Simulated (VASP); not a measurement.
# PtS2 in VASP: further runs, part 2 of 3

VASP 6.6.1.

## (3) Single point, PBE+D3(BJ)

Input file INCAR:

```
SYSTEM = PtS2
ALGO = Normal
DIPOL = 0.5 0.5 0.500
EDIFF = 1E-6
ENCUT = 520
GGA = PE
IDIPOL = 3
ISIF = 2
ISMEAR = 0
IVDW = 12
LASPH = .True.
LCHARG = .False.
LDIPOL = .True.
LREAL = .False.
LWAVE = .False.
NBANDS = 18
NELM = 60
PREC = Accurate
SIGMA = 0.02
```

Input file KPOINTS:

```
k-points
0
Gamma
  9 9 1
  0 0 0
```

Input file POSCAR:

```
PtS2
1.0
    3.6830000000      0.0000000000      0.0000000000
   -1.8415000000      3.1895715621      0.0000000000
    0.0000000000      0.0000000000     30.8254864268
S Pt
2 1
Direct
    0.6666666667      0.3333333333      0.4576162406
    0.3333333333      0.6666666667      0.5423837594
    0.0000000000      0.0000000000      0.5000000000
```

Potentials or basis: VASP PAW PBE potentials, release 64 (S, Pt).

Launch:

```bash
cat potpaw_PBE.64/S/POTCAR potpaw_PBE.64/Pt/POTCAR > POTCAR
mpirun -np 1 vasp_std > vasp.out
```

OUTCAR:

```text
SYSTEM = PtS2
   EDIFF = 1E-6
   ENCUT = 520
   GGA = PE
   ISIF = 2
   ISMEAR = 0
   IVDW = 12
   LASPH = .True.
   LREAL = .False.
   NELM = 60
   PREC = Accurate
 IVDW          = 12

 ion  position               nearest neighbor table
   1  0.667  0.333  0.458-   3 2.50   3 2.50   3 2.50
   2  0.333  0.667  0.542-   3 2.50   3 2.50   3 2.50
   3  0.000  0.000  0.500-   1 2.50   2 2.50   2 2.50   1 2.50   1 2.50   2 2.50

  LATTYP: Found a hexagonal cell.
 ALAT       =     3.6830000000
 C/A-ratio  =     8.3696677781

  Lattice vectors:

 A1 = (   3.6830000000,   0.0000000000,   0.0000000000)
 A2 = (  -1.8415000000,   3.1895715621,   0.0000000000)
 A3 = (   0.0000000000,   0.0000000000,  30.8254864268)

Analysis of symmetry for initial positions (statically):
=====================================================================
 Subroutine PRICEL returns:
 Original cell was already a primitive cell.

 Routine SETGRP: Setting up the symmetry group for a
 hexagonal supercell.

 Subroutine GETGRP returns: Found 12 space group operations
 (whereof 12 operations were pure point group operations)
 out of a pool of 24 trial point group operations.

The static configuration has the point symmetry D_3d.

Analysis of symmetry for dynamics (positions and initial velocities):
=====================================================================
 Subroutine PRICEL returns:
 Original cell was already a primitive cell.

 Routine SETGRP: Setting up the symmetry group for a
 hexagonal supercell.

 Subroutine GETGRP returns: Found 12 space group operations
 (whereof 12 operations were pure point group operations)
 out of a pool of 24 trial point group operations.

The dynamic configuration has the point symmetry D_3d.

 Subroutine INISYM returns: Found 12 space group operations
 (whereof 12 operations are pure point group operations),
 and found     1 'primitive' translations

----------------------------------------------------------------------------------------

                                     Primitive cell

  volume of cell :     362.1129

  direct lattice vectors                    reciprocal lattice vectors
     3.683000000  0.000000000  0.000000000     0.271517784  0.156760866  0.000000000
    -1.841500000  3.189571562  0.000000000     0.000000000  0.313521732  0.000000000
     0.000000000  0.000000000 30.825486427     0.000000000  0.000000000  0.032440688

  length of vectors
     3.683000000  3.683000000 30.825486427     0.313521732  0.313521732  0.032440688

  position of ions in fractional coordinates (direct lattice)
     0.666666667  0.333333333  0.457616241
     0.333333333  0.666666667  0.542383759
     0.000000000  0.000000000  0.500000000

  ion indices of the primitive-cell ions
   primitive index   ion index
                 1           1
                 2           2
                 3           3

----------------------------------------------------------------------------------------

 KPOINTS: k-points

Automatic generation of k-mesh.
 Grid dimensions read from file:
 generate k-points for:    9    9    1

 Generating k-lattice:

  Cartesian coordinates                     Fractional coordinates (reciprocal lattice)
[... 24 lines left out ...]
  0.333333  0.111111  0.000000     12.000000
  0.444444  0.111111  0.000000      6.000000
  0.222222  0.222222  0.000000      6.000000
  0.333333  0.222222  0.000000     12.000000
  0.333333  0.333333  0.000000      2.000000
   k-points           NKPTS =     12   k-points in BZ     NKDIM =     12   number of bands    NBANDS=     18
   number of dos      NEDOS =    301   number of ions     NIONS =      3
   total plane-waves  NPLWV = 188160
   dimension x,y,z NGX =    28 NGY =   28 NGZ =  240
   dimension x,y,z NGXF=    56 NGYF=   56 NGZF=  480
   ions per type =               2   1
   NGX,Y,Z   is equivalent  to a cutoff of  12.64, 12.64, 12.94 a.u.
   NGXF,Y,Z  is equivalent  to a cutoff of  25.28, 25.28, 25.89 a.u.
 SYSTEM =  PtS2
   PREC   = accura    normal or accurate (medium, high low for compatibility)
   ISTART =      0    job   : 0-new  1-cont  2-samecut
   ICHARG =      2    charge: 1-file 2-atom 10-const
   ISPIN  =      1    spin polarized calculation?
   LNONCOLLINEAR =      F non collinear calculations
   LSORBIT =      F    spin-orbit coupling
   LASPH  =      T    aspherical Exc in radial PAW
   ENCUT  =  520.0 eV  38.22 Ry    6.18 a.u.   6.85  6.85 57.31*2*pi/ulx,y,z
   NELM   =     60;   NELMIN=  2; NELMDL= -5     # of ELM steps
   EDIFF  = 0.1E-05   stopping-criterion for ELM
   LREAL  =      F    real-space projection
   EDIFFG = 0.1E-04   stopping-criterion for IOM
   NSW    =      0    number of steps for IOM
   IBRION =     -1    ionic relax: 0-MD 1-quasi-New 2-CG
   NFREE  =      0    steps in history (QN), initial steepest desc. (CG)
   ISIF   =      2    stress and relaxation
   ISYM   =      2    0-nonsym 1-usesym 2-fastsym
   POTIM  = 0.5000    time-step for ionic-motion
   TEBEG  =    0.0;   TEEND  =   0.0 temperature during run
   PSTRESS=    0.0 pullay stress
   NELECT =      22.0000    total number of electrons
   NUPDOWN=      -1.0000    fix difference up-down
   EMIN   =  10.00;   EMAX   =-10.00  energy-range for DOS
   EFERMI =   0.00;   METHOD = LEGACY
   ISMEAR =     0;   SIGMA  =   0.02  broadening in eV -4-tet -1-fermi 0-gaus
   EFERMI_NEDOS =   21; number of points for ismear=-14 and -15
   IALGO  =     38    algorithm
   IMIX   =      4    mixing-type and parameters
     AMIX     =   0.40;   BMIX     =  1.00
     AMIX_MAG =   1.60;   BMIX_MAG =  1.00
  volume/ion in A,a.u.               =     120.70       814.55
  Fermi-wavevector in a.u.,A,eV,Ry     =   0.643578  1.216186  5.635430  0.414192
  Thomas-Fermi vector in A             =   1.710623
   LORBIT       =      0    0 simple, 1 ext, 2 COOP (PROOUT), +10 PAW based schemes
   GGA     = PE    functional components
   LHFCALC =     F    Hartree Fock is set to
   AEXX    =    0.0000 exact exchange contribution
   IVDW    =    12    specifies the selected vdW correction
   LEPSILON=     F    determine dielectric tensor
   LRPA    =     F    only Hartree local field effects (RPA)
 non-spin polarized calculation
 Gauss-broadening in eV      SIGMA  =   0.02
  energy-cutoff  :      520.00
  volume of cell :      362.11
 maximum number of plane-waves:      9789
 NGX is ok and might be reduce to    28

 number of electron      22.0000002 magnetization

 dipolmoment           0.000000      0.000000     -0.000000 electrons x Angstroem

 Free energy of the ion-electron system (eV)
  ---------------------------------------------------
  ext. energy  EPLUGINS =         0.00000000
  ---------------------------------------------------
  free energy    TOTEN  =       -15.17985559 eV

  energy without entropy =      -15.17985559  energy(sigma->0) =      -15.17985559

 E-fermi :  -4.4476     XC(G=0):  -2.1071

 val. band max:       -4.6014420428   @ k =   0.1111  -0.0000   0.0000
 cond. band min:      -2.9914927879   @ k =   0.2222  -0.0000   0.0000
 fundamental gap:      1.6099492549
 Fermi energy:        -4.4475680933

 k-point     1 :       0.0000    0.0000    0.0000
  band No.  band energies     occupation
      1     -17.7033      2.00000
      2     -16.0694      2.00000
      3      -9.2170      2.00000
      4      -9.2170      2.00000
      5      -9.1216      2.00000
      6      -6.9180      2.00000
[... 229 lines left out ...]
      5      -8.9002      2.00000
      6      -7.6030      2.00000
[... 10 lines left out ...]
     17       4.7605      0.00000
     18       4.7980      0.00000

------------------------ aborting loop because EDIFF is reached ----------------------------------------

 vacuum level on the upper side and lower side of the slab       (xc-potential included)        -0.085        -0.085

 Edisp (eV)   -0.75315

 E8    (eV) :    -0.3247

  FORCE on cell =-STRESS in cart. coord.  units (eV):
  Direction    XX          YY          ZZ          XY          YZ          ZX
  --------------------------------------------------------------------------------------
  -------------------------------------------------------------------------------------
  Total      -5.62808    -5.62808    -3.94724    -0.00000    -0.00000    -0.00000
  in kB     -24.90156   -24.90156   -17.46466    -0.00000    -0.00000    -0.00000
  external pressure =      -22.42 kB  Pullay stress =        0.00 kB

 VOLUME and BASIS-vectors are now :
 -----------------------------------------------------------------------------
  energy-cutoff  :      520.00
  volume of cell :      362.11
      direct lattice vectors                 reciprocal lattice vectors
     3.683000000  0.000000000  0.000000000     0.271517784  0.156760866  0.000000000
    -1.841500000  3.189571562  0.000000000     0.000000000  0.313521732  0.000000000
     0.000000000  0.000000000 30.825486427     0.000000000  0.000000000  0.032440688

 POSITION                                       TOTAL-FORCE (eV/Angst)
 -----------------------------------------------------------------------------------
      1.84150      1.06319     14.10624        -0.000000      0.000000      1.500027
     -0.00000      2.12638     16.71924         0.000000     -0.000000     -1.500027
      0.00000      0.00000     15.41274        -0.000000     -0.000000      0.000000
 -----------------------------------------------------------------------------------
    total drift:                               -0.000000     -0.000000      0.000000

  FREE ENERGIE OF THE ION-ELECTRON SYSTEM (eV)
  ---------------------------------------------------
  free  energy   TOTEN  =       -15.9330024190 eV

  energy  without entropy=      -15.9330024190  energy(sigma->0) =      -15.93300242

 vacuum level on the upper side and lower side of the slab         1.828         1.828
```

stdout:

```text
POSCAR found type information on POSCAR S Pt
 POSCAR found :  2 types and       3 ions
 scaLAPACK will be used
 LDA part: xc-table for (Slater+PW92), standard interpolation
 POSCAR, INCAR and KPOINTS ok, starting setup
 FFT: planning ... GRIDC
 FFT: planning ... GRID_SOFT
 FFT: planning ... GRID
 WAVECAR not read
 entering main loop
```

Wall time 87 s (1 thread of Intel Xeon Platinum 8559C (Emerald Rapids), shared host); peak memory 0.47 GiB.

What came out:

```yaml
Free_energy: -15.9330 eV
Largest_force: 1.500 eV/Å
Band_gap_on_the_k_mesh: 1.61 eV (least direct gap 1.68 eV)
Dispersion_energy_per_atom: -0.251 eV
```

Forces on the atoms (eV/Å):
```
S    0.000  0.000  1.500
S    0.000  0.000 -1.500
Pt   0.000  0.000  0.000
```

Caveat: spin-orbit coupling is left out, which moves the levels of the heavy elements.

(Part 2 of 3 ends here.)
